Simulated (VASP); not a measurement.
# HPt16 in VASP: single point with PBE

Aim: the single point of HPt16 with PBE.

All numbers are computed with VASP 6.6.1; they aren't measurements. Logs are shortened: lines on timing, memory, paths and dates and some standing lists are left out, and cuts for length are marked.

**1. The cell of the first run**

The cell holds a slab with vacuum, 17 atoms: a = 5.549 Å, b = 5.549 Å, c = 19.797 Å, α = 90.00°, β = 90.00°, γ = 60.00°.

**2. Single point, PBE**

Contents of INCAR:

```
PREC     = Accurate       # precision mode
ENCUT    = 400            # plane-wave cutoff, eV
EDIFF    = 1E-6           # SCF threshold, eV
ISMEAR   = 0              # smearing method
SIGMA    = 0.1            # smearing width, eV
LREAL    = F              # projectors in reciprocal space
LASPH    = T              # aspherical terms in the spheres
NELM     = 120            # most SCF steps
ALGO     = Normal         # electronic algorithm
ISIF     = 2              # what is computed and relaxed
LWAVE    = F              # write WAVECAR
LCHARG   = T              # write CHGCAR
GGA      = PE             # functional
LELF     = T              # ELF
LVHAR    = T            
NBANDS   = 94             # bands
GGA_COMPAT= F            
NELMDL   = -8
```

Contents of KPOINTS:

```
Automatic mesh
0
Gamma
  6 6 1
```

Contents of POSCAR:

```
HPt16
1.0
    5.5493740200      0.0000000000      0.0000000000
    2.7746870100      4.8058988800      0.0000000000
    0.0000000000      0.0000000000     19.7965673700
Pt H
16 1
Direct
    0.0000000000      0.0000000000      0.3283397510
    0.5000000000      0.0000000000      0.3283397510
    0.0000000000      0.5000000000      0.3283397510
    0.5000000000      0.5000000000      0.3283397510
    0.1666666667      0.1666666667      0.4427799170
    0.6666666667      0.1666666667      0.4427799170
    0.1666666667      0.6666666667      0.4427799170
    0.6666666667      0.6666666667      0.4427799170
    0.8333333333      0.3333333333      0.5572200830
    0.3333333333      0.3333333333      0.5572200830
    0.8333333333      0.8333333333      0.5572200830
    0.3333333333      0.8333333333      0.5572200830
    0.0000000000      0.0000000000      0.6716602490
    0.5000000000      0.0000000000      0.6716602490
    0.0000000000      0.5000000000      0.6716602490
    0.5000000000      0.5000000000      0.6716602490
    0.0000000000      0.0000000000      0.7853163167
```

Potentials or basis: VASP PAW PBE potentials, release 64 (Pt, H).

On the command line:

```
> cat potpaw_PBE.64/Pt/POTCAR potpaw_PBE.64/H/POTCAR > POTCAR
> mpirun -np 1 vasp_std > vasp.out
```

OUTCAR:

```text
PREC = Accurate
   ENCUT = 400
   EDIFF = 1E-6
   ISMEAR = 0
   LREAL = F
   LASPH = T
   NELM = 120
   ISIF = 2
   GGA = PE
   NELMDL = -8

 ion  position               nearest neighbor table
   1  0.000  0.000  0.328-   6 2.77   5 2.77   7 2.77   2 2.77   2 2.77   3 2.77   4 2.77   3 2.77
                             4 2.77
   2  0.500  0.000  0.328-   5 2.77   6 2.77   8 2.77   1 2.77   1 2.77   3 2.77   4 2.77   4 2.77
                             3 2.77
   3  0.000  0.500  0.328-   8 2.77   7 2.77   5 2.77   4 2.77   4 2.77   1 2.77   2 2.77   2 2.77
                             1 2.77
   4  0.500  0.500  0.328-   7 2.77   8 2.77   6 2.77   3 2.77   3 2.77   1 2.77   2 2.77   1 2.77
                             2 2.77
   5  0.167  0.167  0.443-  10 2.77   2 2.77   9 2.77   1 2.77   3 2.77   6 2.77   6 2.77  12 2.77
                             7 2.77   8 2.77   7 2.77   8 2.77
   6  0.667  0.167  0.443-   9 2.77   1 2.77  10 2.77   2 2.77   4 2.77   5 2.77   5 2.77  11 2.77
                             7 2.77   8 2.77   8 2.77   7 2.77
   7  0.167  0.667  0.443-  12 2.77   4 2.77  11 2.77   3 2.77   1 2.77   8 2.77   8 2.77  10 2.77
                             5 2.77   6 2.77   6 2.77   5 2.77
   8  0.667  0.667  0.443-  11 2.77   3 2.77  12 2.77   4 2.77   2 2.77   7 2.77   7 2.77   9 2.77
                             5 2.77   6 2.77   5 2.77   6 2.77
   9  0.833  0.333  0.557-   6 2.77  16 2.77   5 2.77  15 2.77  13 2.77  10 2.77  10 2.77   8 2.77
                            11 2.77  12 2.77  11 2.77  12 2.77
  10  0.333  0.333  0.557-   5 2.77  15 2.77   6 2.77  16 2.77  14 2.77   9 2.77   9 2.77   7 2.77
                            11 2.77  12 2.77  12 2.77  11 2.77
  11  0.833  0.833  0.557-   8 2.77  14 2.77   7 2.77  13 2.77  15 2.77  12 2.77  12 2.77   6 2.77
                             9 2.77  10 2.77  10 2.77   9 2.77
  12  0.333  0.833  0.557-   7 2.77  13 2.77   8 2.77  14 2.77  16 2.77  11 2.77  11 2.77   5 2.77
                             9 2.77  10 2.77   9 2.77  10 2.77
  13  0.000  0.000  0.672-  12 2.77  11 2.77   9 2.77  14 2.77  14 2.77  15 2.77  16 2.77  15 2.77
                            16 2.77
  14  0.500  0.000  0.672-  11 2.77  12 2.77  10 2.77  13 2.77  13 2.77  15 2.77  16 2.77  16 2.77
                            15 2.77
  15  0.000  0.500  0.672-  10 2.77   9 2.77  11 2.77  16 2.77  16 2.77  13 2.77  14 2.77  14 2.77
                            13 2.77
  16  0.500  0.500  0.672-   9 2.77  10 2.77  12 2.77  15 2.77  15 2.77  13 2.77  14 2.77  13 2.77
                            14 2.77
  17  0.000  0.000  0.785-

  LATTYP: Found a hexagonal cell.
 ALAT       =     5.5493740231
 C/A-ratio  =     3.5673514324

  Lattice vectors:

 A1 = (  -2.7746870100,  -4.8058988800,   0.0000000000)
 A2 = (   5.5493740200,   0.0000000000,   0.0000000000)
 A3 = (   0.0000000000,   0.0000000000,  19.7965673700)

Analysis of symmetry for initial positions (statically):
=====================================================================
 Subroutine PRICEL returns:
[... 149 lines left out ...]
   EFERMI =   0.00;   METHOD = LEGACY
   ISMEAR =     0;   SIGMA  =   0.10  broadening in eV -4-tet -1-fermi 0-gaus
   EFERMI_NEDOS =   21; number of points for ismear=-14 and -15
   IALGO  =     38    algorithm
   IMIX   =      4    mixing-type and parameters
     AMIX     =   0.40;   BMIX     =  1.00
     AMIX_MAG =   1.60;   BMIX_MAG =  1.00
  volume/ion in A,a.u.               =      31.06       209.58
  Fermi-wavevector in a.u.,A,eV,Ry     =   1.101913  2.082314 16.520359  1.214212
  Thomas-Fermi vector in A             =   2.238348
   LORBIT       =      0    0 simple, 1 ext, 2 COOP (PROOUT), +10 PAW based schemes
   GGA     = PE    functional components
   LHFCALC =     F    Hartree Fock is set to
   AEXX    =    0.0000 exact exchange contribution
   IVDW    =     0    specifies the selected vdW correction
   LEPSILON=     F    determine dielectric tensor
   LRPA    =     F    only Hartree local field effects (RPA)
 non-spin polarized calculation
 Gauss-broadening in eV      SIGMA  =   0.10
  energy-cutoff  :      400.00
  volume of cell :      527.97
 maximum number of plane-waves:      9645
   NGX = 19   NGY = 19   NGZ = 65

 number of electron     161.0000010 magnetization

 Free energy of the ion-electron system (eV)
  ---------------------------------------------------
  ext. energy  EPLUGINS =         0.00000000
  ---------------------------------------------------
  free energy    TOTEN  =       -95.08538869 eV

  energy without entropy =      -94.94998935  energy(sigma->0) =      -95.01768902

 E-fermi :   2.0449     XC(G=0):  -7.2245

 val. band max:        2.0358399184   @ k =   0.1667  -0.0000   0.0000
 cond. band min:       2.0589468156   @ k =   0.3333  -0.0000   0.0000
 fundamental gap:      0.0231068972
 Fermi energy:         2.0448738612

 k-point     1 :       0.0000    0.0000    0.0000
  band No.  band energies     occupation
      1      -7.5788      2.00000
      2      -6.2466      2.00000
      3      -5.0987      2.00000
      4      -5.0345      2.00000
      5      -4.8189      2.00000
      6      -4.7958      2.00000
[... 654 lines left out ...]
     91       4.9969      0.00000
     92       4.9998      0.00000
 [bands above 92 left out]

------------------------ aborting loop because EDIFF is reached ----------------------------------------

  FORCE on cell =-STRESS in cart. coord.  units (eV):
  Direction    XX          YY          ZZ          XY          YZ          ZX
  --------------------------------------------------------------------------------------
  -------------------------------------------------------------------------------------
  Total       -4.7487263     -4.7487263      3.5533912      0.0000000      0.0000000      0.0000000
  in kB      -14.4105050    -14.4105050     10.7831360      0.0000000      0.0000000      0.0000000
  external PRESSURE =      -6.0126247 kB  Pullay stress =       0.0000000 kB

 VOLUME and BASIS-vectors are now :
 -----------------------------------------------------------------------------
  energy-cutoff  :      400.00
  volume of cell :      527.97
      direct lattice vectors                 reciprocal lattice vectors
     5.549374020  0.000000000  0.000000000     0.180200505 -0.104038810  0.000000000
     2.774687010  4.805898880  0.000000000     0.000000000  0.208077620  0.000000000
     0.000000000  0.000000000 19.796567370     0.000000000  0.000000000  0.050513808

 POSITION                                       TOTAL-FORCE (eV/Angst)
 -----------------------------------------------------------------------------------
      0.00000      0.00000      6.50000         0.000000      0.000000     -0.405161
      2.77469      0.00000      6.50000        -0.000000      0.041183     -0.462545
      1.38734      2.40295      6.50000         0.035666     -0.020592     -0.462545
      4.16203      2.40295      6.50000        -0.035666     -0.020592     -0.462545
      1.38734      0.80098      8.76552         0.003795      0.002191      0.274532
      4.16203      0.80098      8.76552        -0.003795      0.002191      0.274532
[... 9 lines left out ...]
      4.16203      2.40295     13.29657         0.021866      0.012624      0.328356
      0.00000      0.00000     15.54657        -0.000000      0.000000     -2.611291
 -----------------------------------------------------------------------------------
    total drift:                                0.000000      0.000000      0.000070

  FREE ENERGIE OF THE ION-ELECTRON SYSTEM (eV)
  ---------------------------------------------------
  free  energy   TOTEN  =       -95.0853886890 eV

  energy  without entropy=      -94.9499893470  energy(sigma->0) =      -95.01768902
```

Wall time 15 min (1 thread of Oxide Virtual Turin-like, shared host); peak memory 0.47 GiB.

What came out:

- Free energy: -95.0854 eV
- Largest force: 3.185 eV/Å
- Band gap on the k mesh: zero (an odd number of electrons rules out a gap without spin polarisation)

Forces in eV/Å, atoms in the order of the input:
```
Pt   0.000  0.000 -0.405
Pt   0.000  0.041 -0.463
Pt   0.036 -0.021 -0.463
Pt  -0.036 -0.021 -0.463
Pt   0.004  0.002  0.275
Pt  -0.004  0.002  0.275
Pt   0.000 -0.004  0.275
Pt   0.000  0.000  0.045
Pt   0.000 -0.052 -0.153
Pt   0.000  0.000 -0.177
Pt   0.045  0.026 -0.153
Pt  -0.045  0.026 -0.153
Pt   0.000  0.000  3.185
Pt   0.000 -0.025  0.328
Pt  -0.022  0.013  0.328
Pt   0.022  0.013  0.328
H    0.000  0.000 -2.611
```

Caveat: there is no dipole correction, which matters where the two faces differ; spin-orbit coupling is left out, which moves the levels of the heavy elements.

The gap in the log of VASP goes by the Fermi energy; the results here count the filled bands.